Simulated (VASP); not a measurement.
## CoO: single point with PBE+U

CoO:

```xyz
4
Lattice="-1.5080 1.5080 2.1073 1.5080 -1.5080 2.1073 3.0160 3.0160 -4.2145" Properties=species:S:1:pos:R:3 pbc="T T T"
Co    0.0000    0.0000    0.0000
Co    1.5080    1.5080   -2.1073
O     0.0000    0.0000    2.1073
O     1.5080    1.5080    0.0000
```

* Program: VASP 6.6.1
* Task: single point
* Functional: PBE
* Potentials or basis: VASP PAW PBE potentials, release 64 (Co_sv, O)
* Cutoff: 700 eV
* k mesh: 8 × 8 × 8
* Occupations: gaussian, width 0.05 eV
* Spin: collinear spin, ferromagnetic start
* Starting moments: [3.0, 3.0, 0.0, 0.0] μB
* Hubbard terms: Co d U = 8.0 eV

| Quantity | Value |
| --- | --- |
| Pressure | 10.3 GPa |
| Band gap on the k mesh | 1.63 eV |
| Net moment | 6.00 μB per cell |
| Site moments | Co +2.78; O +0.14 μB |
| Valence electrons inside the program's atomic spheres | Co 14.97; O 5.05 |

Stress tensor (GPa, compression positive):
```
11.34  5.92  0.00
 5.92 11.34  0.00
 0.00  0.00  8.12
```

Levels at points of the mesh, in eV from the valence-band top:
Spin up:
```
           k point  band 23  band 24  band 25  band 26  band 27  band 28  band 29  band 30
(0.00, 0.00, 0.00)    -3.07    -1.86    -1.82    -1.62     2.03     6.63    11.11    11.12
(0.50, 0.00, 0.00)    -0.26    -0.26     0.00     0.00     5.97     5.97    10.50    10.50
(0.50, 0.50, 0.00)    -3.21    -3.20    -2.94    -2.86     6.77     6.78    10.91    11.06
(0.00, 0.00, 0.50)    -2.07    -2.07    -2.02    -2.02     5.81     5.81    12.58    12.58
(0.50, 0.00, 0.50)    -2.12    -2.12    -0.44    -0.44     7.43     7.43    11.24    11.24
(0.50, 0.50, 0.50)    -3.29    -3.29    -1.87    -1.87     9.04     9.04    10.79    10.79
```
Spin down:
```
           k point  band 18  band 19  band 20  band 21  band 22  band 23
(0.00, 0.00, 0.00)    -1.57    -1.53    -1.39     1.63     2.60     3.38
(0.50, 0.00, 0.00)    -1.81    -1.58    -1.58     4.68     4.68     6.02
(0.50, 0.50, 0.00)    -2.63    -2.29    -2.27     4.54     4.55     5.11
(0.00, 0.00, 0.50)    -1.38    -1.34    -1.34     2.45     2.45     3.97
(0.50, 0.00, 0.50)    -2.72    -1.22    -1.22     4.64     4.64     5.55
(0.50, 0.50, 0.50)    -2.11    -2.11    -2.11     4.59     4.59     5.12
```

Eigenvalues of the final occupation matrices:
| site | spin | trace | eigenvalues |
| --- | --- | --- | --- |
| site 1 d | 1 | 4.77 | 0.94 0.94 0.95 0.97 0.97 |
| site 1 d | 2 | 2.01 | 0.02 0.05 0.07 0.93 0.93 |
| site 2 d | 1 | 4.77 | 0.94 0.94 0.95 0.97 0.97 |
| site 2 d | 2 | 2.01 | 0.02 0.05 0.07 0.93 0.93 |

It took 5.8 min on 1 thread of Intel(R) Xeon(R) 6975P-C (Granite Rapids), on a shared host, peak memory 0.44 GiB.

Caveat: the cell stands under pressure. A k mesh can miss the band edges.
